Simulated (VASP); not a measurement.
# SbS3 (P4/mmm) in VASP: further runs

The runs below take SbS3 through single point, relaxation of cell and atoms, with PBE.

Everything below comes from runs of VASP 6.6.1. Logs are shortened: lines on timing, memory, paths and dates and some standing lists are left out, and cuts for length are marked.

**1. The cell of the first run**

Symmetry: P4/mmm, No. 123, tetragonal system. Conventional cell: a = 4.669 Å, b = 4.669 Å, c = 3.449 Å, α = 90.00°, β = 90.00°, γ = 90.00°. Within 3.8 Å of Sb (site symmetry 4/mmm) lie 12 S at 2.90 to 3.30 Å and 2 Sb at 3.45 Å. Within 3.8 Å of S (site symmetry 4/mmm) lie 10 S at 2.90 to 3.45 Å and 4 Sb at 3.30 Å. Within 3.8 Å of S (site symmetry mmm) lie 4 Sb at 2.90 Å and 10 S at 2.90 to 3.45 Å.

**2. Single point, PBE**

Contents of INCAR:

```
SYSTEM = SbS3
PREC = Accurate
ENCUT = 520
EDIFF = 1E-6
ISMEAR = 0
SIGMA = 0.1
LREAL = .False.
LASPH = .True.
NELM = 100
ALGO = Normal
ISIF = 2
LWAVE = .False.
LCHARG = .False.
GGA = PE
NBANDS = 20
```

Contents of KPOINTS:

```
Automatic mesh
0
Gamma
  10 10 14
  0 0 0
```

Contents of POSCAR:

```
SbS3
1.0
    4.6686509782      0.0000000000      0.0000000000
    0.0000000000      4.6686509782      0.0000000000
    0.0000000000      0.0000000000      3.4492185745
Sb S
1 3
Direct
    0.0000000000      0.0000000000      0.0000000000
    0.5000000000      0.5000000000      0.0000000000
    0.0000000000      0.5000000000      0.5000000000
    0.5000000000      0.0000000000      0.5000000000
```

Potentials or basis: VASP PAW PBE potentials, release 64 (Sb, S).

Run with:

```sh
$ cat potpaw_PBE.64/Sb/POTCAR potpaw_PBE.64/S/POTCAR > POTCAR
$ mpirun -np 1 vasp_std > vasp.out
```

OUTCAR:

```text
SYSTEM = SbS3
   PREC = Accurate
   ENCUT = 520
   EDIFF = 1E-6
   ISMEAR = 0
   LREAL = .False.
   LASPH = .True.
   NELM = 100
   ISIF = 2
   GGA = PE

 ion  position               nearest neighbor table
   1  0.000  0.000  0.000-   3 2.90   4 2.90   3 2.90   4 2.90   3 2.90   3 2.90   4 2.90   4 2.90

   2  0.500  0.500  0.000-
   3  0.000  0.500  0.500-   1 2.90   1 2.90   1 2.90   1 2.90
   4  0.500  0.000  0.500-   1 2.90   1 2.90   1 2.90   1 2.90

  LATTYP: Found a simple tetragonal cell.
 ALAT       =     4.6686509782
 C/A-ratio  =     0.7388041193

  Lattice vectors:

 A1 = (   4.6686509782,   0.0000000000,   0.0000000000)
 A2 = (   0.0000000000,   4.6686509782,   0.0000000000)
 A3 = (   0.0000000000,   0.0000000000,   3.4492185745)

Analysis of symmetry for initial positions (statically):
=====================================================================
 Subroutine PRICEL returns:
 Original cell was already a primitive cell.

 Routine SETGRP: Setting up the symmetry group for a
 simple tetragonal supercell.

 Subroutine GETGRP returns: Found 16 space group operations
 (whereof 16 operations were pure point group operations)
 out of a pool of 16 trial point group operations.

The static configuration has the point symmetry D_4h.

Analysis of symmetry for dynamics (positions and initial velocities):
=====================================================================
 Subroutine PRICEL returns:
 Original cell was already a primitive cell.

 Routine SETGRP: Setting up the symmetry group for a
 simple tetragonal supercell.

 Subroutine GETGRP returns: Found 16 space group operations
 (whereof 16 operations were pure point group operations)
 out of a pool of 16 trial point group operations.

The dynamic configuration has the point symmetry D_4h.

 Subroutine INISYM returns: Found 16 space group operations
 (whereof 16 operations are pure point group operations),
 and found     1 'primitive' translations

----------------------------------------------------------------------------------------

                                     Primitive cell

  volume of cell :      75.1802

  direct lattice vectors                    reciprocal lattice vectors
     4.668650978  0.000000000  0.000000000     0.214194637  0.000000000  0.000000000
     0.000000000  4.668650978  0.000000000     0.000000000  0.214194637  0.000000000
     0.000000000  0.000000000  3.449218575     0.000000000  0.000000000  0.289920740

  length of vectors
     4.668650978  4.668650978  3.449218575     0.214194637  0.214194637  0.289920740

  position of ions in fractional coordinates (direct lattice)
     0.000000000  0.000000000  0.000000000
     0.500000000  0.500000000  0.000000000
     0.000000000  0.500000000  0.500000000
     0.500000000  0.000000000  0.500000000

  ion indices of the primitive-cell ions
   primitive index   ion index
                 1           1
                 2           2
                 3           3
                 4           4

----------------------------------------------------------------------------------------

 KPOINTS: Automatic mesh

Automatic generation of k-mesh.
 Grid dimensions read from file:
 generate k-points for:   10   10   14

 Generating k-lattice:

  Cartesian coordinates                     Fractional coordinates (reciprocal lattice)
     0.021419464  0.000000000  0.000000000     0.100000000  0.000000000  0.000000000
     0.000000000  0.021419464  0.000000000     0.000000000  0.100000000  0.000000000
     0.000000000  0.000000000  0.020708624     0.000000000  0.000000000  0.071428571

  Length of vectors
     0.021419464  0.021419464  0.020708624

  Shift w.r.t. Gamma in fractional coordinates (k-lattice)
     0.000000000  0.000000000  0.000000000

 Subroutine IBZKPT returns following result:
 ===========================================

 Found    168 irreducible k-points:

 Following reciprocal coordinates:
            Coordinates               Weight
  0.000000  0.000000  0.000000      1.000000
  0.100000  0.000000  0.000000      4.000000
  0.200000  0.000000  0.000000      4.000000
  0.300000  0.000000  0.000000      4.000000
  0.400000  0.000000  0.000000      4.000000
  0.500000  0.000000  0.000000      2.000000
[... 16 lines left out ...]
  0.100000  0.000000  0.071429      8.000000
  0.200000  0.000000  0.071429      8.000000
 [... further k-points ...]
   k-points           NKPTS =    168   k-points in BZ     NKDIM =    168   number of bands    NBANDS=     20
   number of dos      NEDOS =    301   number of ions     NIONS =      4
   total plane-waves  NPLWV =  36288
   dimension x,y,z NGX =    36 NGY =   36 NGZ =   28
   dimension x,y,z NGXF=    72 NGYF=   72 NGZF=   56
   ions per type =               1   3
   NGX,Y,Z   is equivalent  to a cutoff of  12.82, 12.82, 13.50 a.u.
   NGXF,Y,Z  is equivalent  to a cutoff of  25.64, 25.64, 26.99 a.u.
 SYSTEM =  SbS3
   PREC   = accura    normal or accurate (medium, high low for compatibility)
   ISTART =      0    job   : 0-new  1-cont  2-samecut
   ICHARG =      2    charge: 1-file 2-atom 10-const
   ISPIN  =      1    spin polarized calculation?
   LNONCOLLINEAR =      F non collinear calculations
   LSORBIT =      F    spin-orbit coupling
   LASPH  =      T    aspherical Exc in radial PAW
   ENCUT  =  520.0 eV  38.22 Ry    6.18 a.u.   8.68  8.68  6.41*2*pi/ulx,y,z
   NELM   =    100;   NELMIN=  2; NELMDL= -5     # of ELM steps
   EDIFF  = 0.1E-05   stopping-criterion for ELM
   LREAL  =      F    real-space projection
   EDIFFG = 0.1E-04   stopping-criterion for IOM
   NSW    =      0    number of steps for IOM
   IBRION =     -1    ionic relax: 0-MD 1-quasi-New 2-CG
   NFREE  =      0    steps in history (QN), initial steepest desc. (CG)
   ISIF   =      2    stress and relaxation
   ISYM   =      2    0-nonsym 1-usesym 2-fastsym
   POTIM  = 0.5000    time-step for ionic-motion
   TEBEG  =    0.0;   TEEND  =   0.0 temperature during run
   PSTRESS=    0.0 pullay stress
   NELECT =      23.0000    total number of electrons
   NUPDOWN=      -1.0000    fix difference up-down
   EMIN   =  10.00;   EMAX   =-10.00  energy-range for DOS
   EFERMI =   0.00;   METHOD = LEGACY
   ISMEAR =     0;   SIGMA  =   0.10  broadening in eV -4-tet -1-fermi 0-gaus
   EFERMI_NEDOS =   21; number of points for ismear=-14 and -15
   IALGO  =     38    algorithm
   IMIX   =      4    mixing-type and parameters
     AMIX     =   0.40;   BMIX     =  1.00
     AMIX_MAG =   1.60;   BMIX_MAG =  1.00
  volume/ion in A,a.u.               =      18.80       126.84
  Fermi-wavevector in a.u.,A,eV,Ry     =   1.103104  2.084563 16.556077  1.216837
  Thomas-Fermi vector in A             =   2.239557
   LORBIT       =      0    0 simple, 1 ext, 2 COOP (PROOUT), +10 PAW based schemes
   GGA     = PE    functional components
   LHFCALC =     F    Hartree Fock is set to
   AEXX    =    0.0000 exact exchange contribution
   IVDW    =     0    specifies the selected vdW correction
   LEPSILON=     F    determine dielectric tensor
   LRPA    =     F    only Hartree local field effects (RPA)
 non-spin polarized calculation
 Gauss-broadening in eV      SIGMA  =   0.10
  energy-cutoff  :      520.00
  volume of cell :       75.18
 maximum number of plane-waves:      2061
 NGX is ok and might be reduce to    36
   NGX = 17   NGY = 17   NGZ = 13

 number of electron      23.0000004 magnetization

 Free energy of the ion-electron system (eV)
  ---------------------------------------------------
  ext. energy  EPLUGINS =         0.00000000
  ---------------------------------------------------
  free energy    TOTEN  =       -14.02060820 eV

  energy without entropy =      -14.00746777  energy(sigma->0) =      -14.01403799

 E-fermi :   7.6792     XC(G=0): -10.7439

 val. band max:        7.6750302550   @ k =   0.3000   0.1000   0.4286
 cond. band min:       7.6792717369   @ k =   0.5000   0.1000   0.2143
 fundamental gap:      0.0042414819
 Fermi energy:         7.6791884660

 k-point     1 :       0.0000    0.0000    0.0000
  band No.  band energies     occupation
      1      -7.9193      2.00000
      2      -4.4814      2.00000
      3      -3.6267      2.00000
      4       0.2447      2.00000
      5       1.1373      2.00000
      6       1.1373      2.00000
[... 12 lines left out ...]
     19      14.1473      0.00000
     20      15.1516      0.00000

 k-point     2 :       0.1000    0.0000    0.0000
  band No.  band energies     occupation
      1      -7.8627      2.00000
      2      -4.5685      2.00000
      3      -3.6923      2.00000
      4      -0.0323      2.00000
      5       1.1955      2.00000
      6       1.5953      2.00000
[... 12 lines left out ...]
     19      14.3620      0.00000
     20      15.3216      0.00000

 k-point     3 :       0.2000    0.0000    0.0000
  band No.  band energies     occupation
      1      -7.6943      2.00000
      2      -4.8872      2.00000
      3      -3.7510      2.00000
      4      -0.4513      2.00000
      5       1.3687      2.00000
      6       2.5034      2.00000
[... 12 lines left out ...]
     19      14.7482      0.00000
     20      15.5971      0.00000

 k-point     4 :       0.3000    0.0000    0.0000
  band No.  band energies     occupation
      1      -7.4190      2.00000
      2      -5.3990      2.00000
      3      -3.7056      2.00000
      4      -0.8334      2.00000
      5       1.6527      2.00000
      6       3.5960      2.00000
[... 429 lines left out ...]
 k-point    23 :       0.1000    0.0000    0.0714
  band No.  band energies     occupation
      1      -7.8102      2.00000
      2      -4.5426      2.00000
      3      -3.6901      2.00000
      4      -0.1269      2.00000
      5       1.2546      2.00000
      6       1.6315      2.00000
[... 12 lines left out ...]
     19      14.5718      0.00000
     20      15.4890      0.00000

 k-point    24 :       0.2000    0.0000    0.0714
  band No.  band energies     occupation
      1      -7.6425      2.00000
      2      -4.8561      2.00000
      3      -3.7468      2.00000
      4      -0.5089      2.00000
      5       1.4275      2.00000
      6       2.5321      2.00000
[... 12 lines left out ...]
     19      14.9410      0.00000
     20      15.6852      0.00000

 [... further k-points ...]

------------------------ aborting loop because EDIFF is reached ----------------------------------------

  FORCE on cell =-STRESS in cart. coord.  units (eV):
  Direction    XX          YY          ZZ          XY          YZ          ZX
  --------------------------------------------------------------------------------------
  -------------------------------------------------------------------------------------
  Total       -0.1387908     -0.1387908     -0.1522719      0.0000000      0.0000000      0.0000000
  in kB       -2.9577936     -2.9577936     -3.2450902      0.0000000      0.0000000      0.0000000
  external PRESSURE =      -3.0535591 kB  Pullay stress =       0.0000000 kB

 VOLUME and BASIS-vectors are now :
 -----------------------------------------------------------------------------
  energy-cutoff  :      520.00
  volume of cell :       75.18
      direct lattice vectors                 reciprocal lattice vectors
     4.668650978  0.000000000  0.000000000     0.214194637  0.000000000  0.000000000
     0.000000000  4.668650978  0.000000000     0.000000000  0.214194637  0.000000000
     0.000000000  0.000000000  3.449218575     0.000000000  0.000000000  0.289920740

 POSITION                                       TOTAL-FORCE (eV/Angst)
 -----------------------------------------------------------------------------------
      0.00000      0.00000      0.00000         0.000000      0.000000      0.000000
      2.33433      2.33433      0.00000         0.000000      0.000000      0.000000
      0.00000      2.33433      1.72461         0.000000      0.000000      0.000000
      2.33433      0.00000      1.72461         0.000000      0.000000      0.000000
 -----------------------------------------------------------------------------------
    total drift:                               -0.000000      0.000000      0.000000

  FREE ENERGIE OF THE ION-ELECTRON SYSTEM (eV)
  ---------------------------------------------------
  free  energy   TOTEN  =       -14.0206082027 eV

  energy  without entropy=      -14.0074677709  energy(sigma->0) =      -14.01403799
```

Wall time 5.4 min (1 thread of AMD EPYC 7R13, shared host); peak memory 0.31 GiB.

What came out:

```
Free energy : -14.0206 eV
Pressure    : -0.3 GPa
```

Caveat: spin-orbit coupling is left out, which moves the levels of the heavy elements.

[end of part 1 of 2]
